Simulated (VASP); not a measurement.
# Ho3O (Pm-3m) in VASP: a series of runs, part 2 of 2

VASP 6.6.1. The steps go on from the part before.

## Step 3: Single point, PBE

INCAR

```
PREC = Accurate ; ENCUT = 600
EDIFF = 1E-6 ; ISMEAR = 0
SIGMA = 0.1 ; LREAL = F
LASPH = T ; NELM = 200
ALGO = Normal ; ISIF = 2
LWAVE = F ; LCHARG = F
GGA = PE ; NBANDS = 24
GGA_COMPAT = F ; LMAXMIX = 6
```

KPOINTS

```
Automatic mesh
0
Gamma
  10 10 10
```

POSCAR

```
Ho3O
1.0
    4.5478408019      0.0000000000      0.0000000000
    0.0000000000      4.5478408019      0.0000000000
    0.0000000000      0.0000000000      4.5478408019
Ho O
3 1
Direct
    0.5000000000      0.0000000000      0.0000000000
    0.0000000000      0.5000000000      0.0000000000
    0.0000000000      0.0000000000      0.5000000000
    0.5000000000      0.5000000000      0.5000000000
```

Potentials or basis: VASP PAW PBE potentials, release 64 (Ho_3, O), 4f in core.

The run is started by

```bash
cat potpaw_PBE.64/Ho_3/POTCAR potpaw_PBE.64/O/POTCAR > POTCAR
mpirun -np 1 vasp_std > vasp.out
```

OUTCAR:

```text
PREC = Accurate
   ENCUT = 600
   EDIFF = 1E-6
   ISMEAR = 0
   LREAL = F
   LASPH = T
   NELM = 200
   ISIF = 2
   GGA = PE

 ion  position               nearest neighbor table
   1  0.500  0.000  0.000-   2 3.22   3 3.22   3 3.22   2 3.22   2 3.22   3 3.22   3 3.22   2 3.22

   2  0.000  0.500  0.000-   1 3.22   3 3.22   3 3.22   1 3.22   3 3.22   3 3.22   1 3.22   1 3.22

   3  0.000  0.000  0.500-   1 3.22   2 3.22   1 3.22   2 3.22   2 3.22   2 3.22   1 3.22   1 3.22

   4  0.500  0.500  0.500-

  LATTYP: Found a simple cubic cell.
 ALAT       =     4.5478408019

  Lattice vectors:

 A1 = (   4.5478408019,   0.0000000000,   0.0000000000)
 A2 = (   0.0000000000,   4.5478408019,   0.0000000000)
 A3 = (   0.0000000000,   0.0000000000,   4.5478408019)

Analysis of symmetry for initial positions (statically):
=====================================================================
 Subroutine PRICEL returns:
 Original cell was already a primitive cell.

 Routine SETGRP: Setting up the symmetry group for a
[... 169 lines left out ...]

  energy without entropy =      -18.00042959  energy(sigma->0) =      -18.01203311

 E-fermi :   3.4240     XC(G=0): -10.2375

 val. band max:        3.4034011359   @ k =   0.5000   0.2000   0.1000
 cond. band min:       3.4302284688   @ k =   0.4000   0.2000   0.2000
 fundamental gap:      0.0268273329
 Fermi energy:         3.4239856173

 k-point     1 :       0.0000    0.0000    0.0000
  band No.  band energies     occupation
      1     -21.0811      2.00000
      2     -21.0811      2.00000
      3     -21.0811      2.00000
      4     -20.5366      2.00000
      5     -20.5366      2.00000
      6     -20.5366      2.00000
[... 637 lines left out ...]
     23       6.3663      0.00000
     24       7.2036      0.00000

 [... further k-points ...]

------------------------ aborting loop because EDIFF is reached ----------------------------------------

  FORCE on cell =-STRESS in cart. coord.  units (eV):
  Direction    XX          YY          ZZ          XY          YZ          ZX
  --------------------------------------------------------------------------------------
  -------------------------------------------------------------------------------------
  Total        0.2265201      0.2265201      0.2265201      0.0000000      0.0000000     -0.0000000
  in kB        3.8583494      3.8583494      3.8583494      0.0000000      0.0000000     -0.0000000
  external PRESSURE =       3.8583494 kB  Pullay stress =       0.0000000 kB

 VOLUME and BASIS-vectors are now :
 -----------------------------------------------------------------------------
  energy-cutoff  :      600.00
  volume of cell :       94.06
      direct lattice vectors                 reciprocal lattice vectors
     4.547840802  0.000000000  0.000000000     0.219884566  0.000000000  0.000000000
     0.000000000  4.547840802  0.000000000     0.000000000  0.219884566  0.000000000
     0.000000000  0.000000000  4.547840802     0.000000000  0.000000000  0.219884566

 POSITION                                       TOTAL-FORCE (eV/Angst)
 -----------------------------------------------------------------------------------
      2.27392      0.00000      0.00000         0.000000      0.000000      0.000000
      0.00000      2.27392      0.00000         0.000000      0.000000      0.000000
      0.00000      0.00000      2.27392         0.000000      0.000000      0.000000
      2.27392      2.27392      2.27392         0.000000      0.000000      0.000000
 -----------------------------------------------------------------------------------
    total drift:                                0.000000      0.000000     -0.000000

  FREE ENERGIE OF THE ION-ELECTRON SYSTEM (eV)
  ---------------------------------------------------
  free  energy   TOTEN  =       -18.0236366271 eV

  energy  without entropy=      -18.0004295946  energy(sigma->0) =      -18.01203311
```

Wall time 68 s (1 thread of AMD EPYC 9R45 (Zen 5), shared host); peak memory 0.26 GiB.

What came out:

| Item | Value |
| --- | --- |
| Free energy | -18.0236 eV |
| Pressure | 0.4 GPa |
| Band gap on the k mesh | zero (an odd number of electrons rules out a gap without spin polarisation) |

Levels at points of the mesh, in eV from the Fermi level:
```csv
k point,band 12,band 13,band 14,band 15,band 16,band 17,band 18,band 19,band 20,band 21
"(0.00, 0.00, 0.00)",-2.80,-2.80,-2.80,-1.78,-1.19,-1.19,-0.80,-0.80,-0.80,3.88
"(0.50, 0.00, 0.00)",-3.13,-3.13,-2.21,-0.75,-0.33,0.35,0.69,1.57,1.57,1.62
"(0.50, 0.50, 0.00)",-3.74,-3.33,-0.79,-0.32,-0.32,0.47,1.29,1.58,1.58,1.79
"(0.50, 0.50, 0.50)",-3.09,-3.09,-1.91,-1.91,-1.91,-0.38,1.69,1.69,1.69,2.12
```

Caveat: spin-orbit coupling is left out, which moves the levels of the heavy elements; the 4f electrons are frozen in the core, so they carry no moment and show no levels; the run has no spin polarisation.

## Step 4: Single point, PBE

INCAR

```
SYSTEM = Ho3O
  ALGO = Normal
  EDIFF = 1E-6
  ENCUT = 600
  GGA = PE
  GGA_COMPAT = .False.
  ISIF = 2
  ISMEAR = 0
  LASPH = .True.
  LCHARG = .False.
  LMAXMIX = 6
  LREAL = .False.
  LWAVE = .False.
  NBANDS = 24
  NELM = 200
  PREC = Accurate
  SIGMA = 0.1
```

KPOINTS

```
k-points
0
Gamma
  10 10 10
  0 0 0
```

POSCAR is that of step 3.

Potentials or basis: VASP PAW PBE potentials, release 64 (Ho_3, O), 4f in core.

The run is started by

```bash
cat potpaw_PBE.64/Ho_3/POTCAR potpaw_PBE.64/O/POTCAR > POTCAR
mpirun -np 1 vasp_std > vasp.out
```

OUTCAR:

```text
SYSTEM = Ho3O
   EDIFF = 1E-6
   ENCUT = 600
   GGA = PE
   ISIF = 2
   ISMEAR = 0
   LASPH = .True.
   LREAL = .False.
   NELM = 200
   PREC = Accurate

 ion  position               nearest neighbor table
   1  0.500  0.000  0.000-   2 3.22   3 3.22   3 3.22   2 3.22   2 3.22   3 3.22   3 3.22   2 3.22

   2  0.000  0.500  0.000-   1 3.22   3 3.22   3 3.22   1 3.22   3 3.22   3 3.22   1 3.22   1 3.22

   3  0.000  0.000  0.500-   1 3.22   2 3.22   1 3.22   2 3.22   2 3.22   2 3.22   1 3.22   1 3.22

   4  0.500  0.500  0.500-

  LATTYP: Found a simple cubic cell.
 ALAT       =     4.5478408019

  Lattice vectors:

 A1 = (   4.5478408019,   0.0000000000,   0.0000000000)
 A2 = (   0.0000000000,   4.5478408019,   0.0000000000)
 A3 = (   0.0000000000,   0.0000000000,   4.5478408019)

Analysis of symmetry for initial positions (statically):
=====================================================================
 Subroutine PRICEL returns:
 Original cell was already a primitive cell.

 Routine SETGRP: Setting up the symmetry group for a
 simple cubic supercell.

 Subroutine GETGRP returns: Found 48 space group operations
 (whereof 48 operations were pure point group operations)
 out of a pool of 48 trial point group operations.

The static configuration has the point symmetry O_h .

Analysis of symmetry for dynamics (positions and initial velocities):
=====================================================================
 Subroutine PRICEL returns:
 Original cell was already a primitive cell.

 Routine SETGRP: Setting up the symmetry group for a
 simple cubic supercell.

 Subroutine GETGRP returns: Found 48 space group operations
 (whereof 48 operations were pure point group operations)
 out of a pool of 48 trial point group operations.

The dynamic configuration has the point symmetry O_h .

 Subroutine INISYM returns: Found 48 space group operations
 (whereof 48 operations are pure point group operations),
 and found     1 'primitive' translations

----------------------------------------------------------------------------------------

                                     Primitive cell

  volume of cell :      94.0623

  direct lattice vectors                    reciprocal lattice vectors
     4.547840802  0.000000000  0.000000000     0.219884566  0.000000000  0.000000000
     0.000000000  4.547840802  0.000000000     0.000000000  0.219884566  0.000000000
     0.000000000  0.000000000  4.547840802     0.000000000  0.000000000  0.219884566

  length of vectors
     4.547840802  4.547840802  4.547840802     0.219884566  0.219884566  0.219884566

  position of ions in fractional coordinates (direct lattice)
     0.500000000  0.000000000  0.000000000
     0.000000000  0.500000000  0.000000000
     0.000000000  0.000000000  0.500000000
     0.500000000  0.500000000  0.500000000

  ion indices of the primitive-cell ions
   primitive index   ion index
                 1           1
                 2           2
                 3           3
                 4           4

----------------------------------------------------------------------------------------

 KPOINTS: k-points

Automatic generation of k-mesh.
 Grid dimensions read from file:
 generate k-points for:   10   10   10

 Generating k-lattice:

  Cartesian coordinates                     Fractional coordinates (reciprocal lattice)
     0.021988457  0.000000000  0.000000000     0.100000000  0.000000000  0.000000000
     0.000000000  0.021988457  0.000000000     0.000000000  0.100000000  0.000000000
     0.000000000  0.000000000  0.021988457     0.000000000  0.000000000  0.100000000

  Length of vectors
     0.021988457  0.021988457  0.021988457

  Shift w.r.t. Gamma in fractional coordinates (k-lattice)
     0.000000000  0.000000000  0.000000000

 Subroutine IBZKPT returns following result:
 ===========================================

 Found     56 irreducible k-points:

 Following reciprocal coordinates:
            Coordinates               Weight
  0.000000  0.000000  0.000000      1.000000
  0.100000  0.000000  0.000000      6.000000
  0.200000  0.000000  0.000000      6.000000
  0.300000  0.000000  0.000000      6.000000
  0.400000  0.000000  0.000000      6.000000
  0.500000  0.000000  0.000000      3.000000
[... 16 lines left out ...]
  0.200000  0.100000  0.100000     24.000000
  0.300000  0.100000  0.100000     24.000000
 [... further k-points ...]
   k-points           NKPTS =     56   k-points in BZ     NKDIM =     56   number of bands    NBANDS=     24
   number of dos      NEDOS =    301   number of ions     NIONS =      4
   total plane-waves  NPLWV =  46656
   dimension x,y,z NGX =    36 NGY =   36 NGZ =   36
   dimension x,y,z NGXF=    72 NGYF=   72 NGZF=   72
   ions per type =               3   1
   NGX,Y,Z   is equivalent  to a cutoff of  13.16, 13.16, 13.16 a.u.
   NGXF,Y,Z  is equivalent  to a cutoff of  26.32, 26.32, 26.32 a.u.
 SYSTEM =  Ho3O
   PREC   = accura    normal or accurate (medium, high low for compatibility)
   ISTART =      0    job   : 0-new  1-cont  2-samecut
   ICHARG =      2    charge: 1-file 2-atom 10-const
   ISPIN  =      1    spin polarized calculation?
   LNONCOLLINEAR =      F non collinear calculations
   LSORBIT =      F    spin-orbit coupling
   LASPH  =      T    aspherical Exc in radial PAW
   ENCUT  =  600.0 eV  44.10 Ry    6.64 a.u.   9.08  9.08  9.08*2*pi/ulx,y,z
   NELM   =    200;   NELMIN=  2; NELMDL= -5     # of ELM steps
   EDIFF  = 0.1E-05   stopping-criterion for ELM
   LREAL  =      F    real-space projection
   EDIFFG = 0.1E-04   stopping-criterion for IOM
   NSW    =      0    number of steps for IOM
   IBRION =     -1    ionic relax: 0-MD 1-quasi-New 2-CG
   NFREE  =      0    steps in history (QN), initial steepest desc. (CG)
   ISIF   =      2    stress and relaxation
   ISYM   =      2    0-nonsym 1-usesym 2-fastsym
   POTIM  = 0.5000    time-step for ionic-motion
   TEBEG  =    0.0;   TEEND  =   0.0 temperature during run
   PSTRESS=    0.0 pullay stress
   NELECT =      33.0000    total number of electrons
   NUPDOWN=      -1.0000    fix difference up-down
   EMIN   =  10.00;   EMAX   =-10.00  energy-range for DOS
   EFERMI =   0.00;   METHOD = LEGACY
   ISMEAR =     0;   SIGMA  =   0.10  broadening in eV -4-tet -1-fermi 0-gaus
   EFERMI_NEDOS =   21; number of points for ismear=-14 and -15
   IALGO  =     38    algorithm
   IMIX   =      4    mixing-type and parameters
     AMIX     =   0.40;   BMIX     =  1.00
     AMIX_MAG =   1.60;   BMIX_MAG =  1.00
  volume/ion in A,a.u.               =      23.52       158.69
  Fermi-wavevector in a.u.,A,eV,Ry     =   1.154625  2.181925 18.138722  1.333158
  Thomas-Fermi vector in A             =   2.291260
   LORBIT       =      0    0 simple, 1 ext, 2 COOP (PROOUT), +10 PAW based schemes
   GGA     = PE    functional components
   LHFCALC =     F    Hartree Fock is set to
   AEXX    =    0.0000 exact exchange contribution
   IVDW    =     0    specifies the selected vdW correction
   LEPSILON=     F    determine dielectric tensor
   LRPA    =     F    only Hartree local field effects (RPA)
 non-spin polarized calculation
 Gauss-broadening in eV      SIGMA  =   0.10
  energy-cutoff  :      600.00
  volume of cell :       94.06
 maximum number of plane-waves:      3178
   NGX = 19   NGY = 19   NGZ = 19

 number of electron      33.0000000 magnetization

 Free energy of the ion-electron system (eV)
  ---------------------------------------------------
  ext. energy  EPLUGINS =         0.00000000
  ---------------------------------------------------
  free energy    TOTEN  =       -18.02363663 eV

  energy without entropy =      -18.00042959  energy(sigma->0) =      -18.01203311

 E-fermi :   3.4240     XC(G=0): -10.2375

 val. band max:        3.4034011359   @ k =   0.5000   0.2000   0.1000
 cond. band min:       3.4302284688   @ k =   0.4000   0.2000   0.2000
 fundamental gap:      0.0268273329
 Fermi energy:         3.4239856173

 k-point     1 :       0.0000    0.0000    0.0000
  band No.  band energies     occupation
      1     -21.0811      2.00000
      2     -21.0811      2.00000
      3     -21.0811      2.00000
      4     -20.5366      2.00000
      5     -20.5366      2.00000
      6     -20.5366      2.00000
[... 637 lines left out ...]
     23       6.3663      0.00000
     24       7.2036      0.00000

 [... further k-points ...]

------------------------ aborting loop because EDIFF is reached ----------------------------------------

  FORCE on cell =-STRESS in cart. coord.  units (eV):
  Direction    XX          YY          ZZ          XY          YZ          ZX
  --------------------------------------------------------------------------------------
  -------------------------------------------------------------------------------------
  Total        0.2265201      0.2265201      0.2265201      0.0000000      0.0000000     -0.0000000
  in kB        3.8583494      3.8583494      3.8583494      0.0000000      0.0000000     -0.0000000
  external PRESSURE =       3.8583494 kB  Pullay stress =       0.0000000 kB

 VOLUME and BASIS-vectors are now :
 -----------------------------------------------------------------------------
  energy-cutoff  :      600.00
  volume of cell :       94.06
      direct lattice vectors                 reciprocal lattice vectors
     4.547840802  0.000000000  0.000000000     0.219884566  0.000000000  0.000000000
     0.000000000  4.547840802  0.000000000     0.000000000  0.219884566  0.000000000
     0.000000000  0.000000000  4.547840802     0.000000000  0.000000000  0.219884566

 POSITION                                       TOTAL-FORCE (eV/Angst)
 -----------------------------------------------------------------------------------
      2.27392      0.00000      0.00000         0.000000      0.000000      0.000000
      0.00000      2.27392      0.00000         0.000000      0.000000      0.000000
      0.00000      0.00000      2.27392         0.000000      0.000000      0.000000
      2.27392      2.27392      2.27392         0.000000      0.000000      0.000000
 -----------------------------------------------------------------------------------
    total drift:                                0.000000      0.000000     -0.000000

  FREE ENERGIE OF THE ION-ELECTRON SYSTEM (eV)
  ---------------------------------------------------
  free  energy   TOTEN  =       -18.0236366271 eV

  energy  without entropy=      -18.0004295946  energy(sigma->0) =      -18.01203311
```

stdout:

```text
POSCAR found type information on POSCAR HoO
 POSCAR found :  2 types and       4 ions
 scaLAPACK will be used
 LDA part: xc-table for (Slater+PW92), standard interpolation
 POSCAR, INCAR and KPOINTS ok, starting setup
 FFT: planning ... GRIDC
 FFT: planning ... GRID_SOFT
 FFT: planning ... GRID
 WAVECAR not read
 entering main loop
```

It took 65 s on 1 thread of AMD EPYC 9R45 (Zen 5), shared host; peak memory 0.26 GiB.

What came out:

| Item | Value |
| --- | --- |
| Free energy | -18.0236 eV |
| Pressure | 0.4 GPa |
| Band gap on the k mesh | zero (an odd number of electrons rules out a gap without spin polarisation) |

Caveat: spin-orbit coupling is left out, which moves the levels of the heavy elements; the 4f electrons are frozen in the core, so they carry no moment and show no levels; the run has no spin polarisation. With open d or f shells a metallic result of PBE can be an artefact of self-interaction; +U or a hybrid may open a gap.

## Step 5: Single point, PBE

INCAR

```
ALGO = Normal
EDIFF = 1E-6
ENCUT = 600
GGA = PE
GGA_COMPAT = False
ISIF = 2
ISMEAR = 0
LASPH = True
LCHARG = False
LMAXMIX = 6
LREAL = False
LWAVE = False
NBANDS = 24
NELM = 200
PREC = Accurate
SIGMA = 0.1
```

KPOINTS

```
Automatic mesh
0
Gamma
  10 10 10
  0.5 0.5 0.5
```

POSCAR is that of step 4.

The run is started by

```bash
cat potpaw_PBE.64/Ho_3/POTCAR potpaw_PBE.64/O/POTCAR > POTCAR
mpirun -np 1 vasp_std > vasp.out
```

It took 40 s on 1 thread of AMD EPYC 9R45 (Zen 5), shared host; peak memory 0.23 GiB.

The run converged. Its results:

- Free energy: -18.0181 eV
- Pressure: 0.5 GPa
- Band gap on the k mesh: zero (an odd number of electrons rules out a gap without spin polarisation)

Levels at points of the mesh, in eV from the Fermi level:
| k point | band 14 | band 15 | band 16 | band 17 | band 18 | band 19 |
| --- | --- | --- | --- | --- | --- | --- |
| (0.05, 0.05, 0.05) | -2.86 | -1.64 | -1.09 | -1.09 | -0.73 | -0.72 |

Caveat: spin-orbit coupling is left out, which moves the levels of the heavy elements; the 4f electrons are frozen in the core, so they carry no moment and show no levels; the run has no spin polarisation.

## Step 6: The runs side by side

```csv
cell,k mesh,gap on the mesh (eV),pressure (GPa)
"a = 6.460 Å, angles 60.0°, 8 atoms, atomic positions A",4 × 4 × 4,none,0.5
"a = 4.548 Å, 4 atoms, atomic positions B",10 × 10 × 10,none,0.4
"a = 4.548 Å, 4 atoms, atomic positions B","10 × 10 × 10, shifted",none,0.5
```

Alike in all rows: task single point; level PBE; potentials or basis VASP PAW PBE potentials, release 64 (Ho_3, O), 4f in core; no spin polarisation; cutoff (eV) 600; smearing gaussian 0.1 eV.

Caveats: spin-orbit coupling is left out, which moves the levels of the heavy elements; the 4f electrons are frozen in the core, so they carry no moment and show no levels; the run has no spin polarisation.

Total energies depend on the potentials used, so only differences within one code and one set of settings carry meaning.

The gap in the log of VASP goes by the Fermi energy; the results here count the filled bands.